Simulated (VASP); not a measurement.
Write the native input for VASP 6.6.1 that does the following.

- Task: single point
- Functional: PBE
- Dispersion: D3(BJ)
- Potentials or basis: VASP PAW PBE potentials, release 64 (Ti_sv, O)
- Cutoff: 520 eV
- k mesh: 9 × 9 × 1
- Occupations: gaussian, width 0.02 eV
- Spin: no spin polarisation
- Dipole correction: yes
- Further INCAR settings: ALGO = Normal; EDIFF = 1e-06; NBANDS = 19; NELMDL = -8

The structure of TiO2 lies in POSCAR:

```
TiO2
1.0
    2.9270000000      0.0000000000      0.0000000000
   -1.4635000000      2.5348563569      0.0000000000
    0.0000000000      0.0000000000     32.0000000000
Ti O
1 2
Direct
    0.0000000000      0.0000000000      0.5000000000
    0.3333333333      0.6666666667      0.5283125000
    0.6666666667      0.3333333333      0.4716875000
```

One way to write it, as run:

INCAR

```
PREC = Accurate
ENCUT = 520
EDIFF = 1E-6
ISMEAR = 0
SIGMA = 0.02
LREAL = F
LASPH = T
NELM = 120
ALGO = Normal
ISIF = 2
LWAVE = F
LCHARG = T
LDIPOL = T
IDIPOL = 3
DIPOL = 0.5 0.5 0.500
GGA = PE
IVDW = 12
LELF = T
LVHAR = T
LVACPOTAV = T
NBANDS = 19
GGA_COMPAT = F
NELMDL = -8
```

KPOINTS

```
Automatic mesh
0
Gamma
  9 9 1
```

Potentials or basis: VASP PAW PBE potentials, release 64 (Ti_sv, O).

Run with:

```console
$ cat potpaw_PBE.64/Ti_sv/POTCAR potpaw_PBE.64/O/POTCAR > POTCAR
$ mpirun -np 1 vasp_std > vasp.out
```

It gave:

```json
{
 "Largest force": "1.938 eV/Å",
 "Band gap on the k mesh": "2.94 eV (least direct gap 3.11 eV)",
 "Dispersion energy per atom": "-0.141 eV",
 "Ionisation potential of the upper face": "8.13 eV"
}
```

Wall time 83 s on 1 thread of Intel(R) Xeon(R) 6975P-C (Granite Rapids) (shared host), peak memory 0.36 GiB.
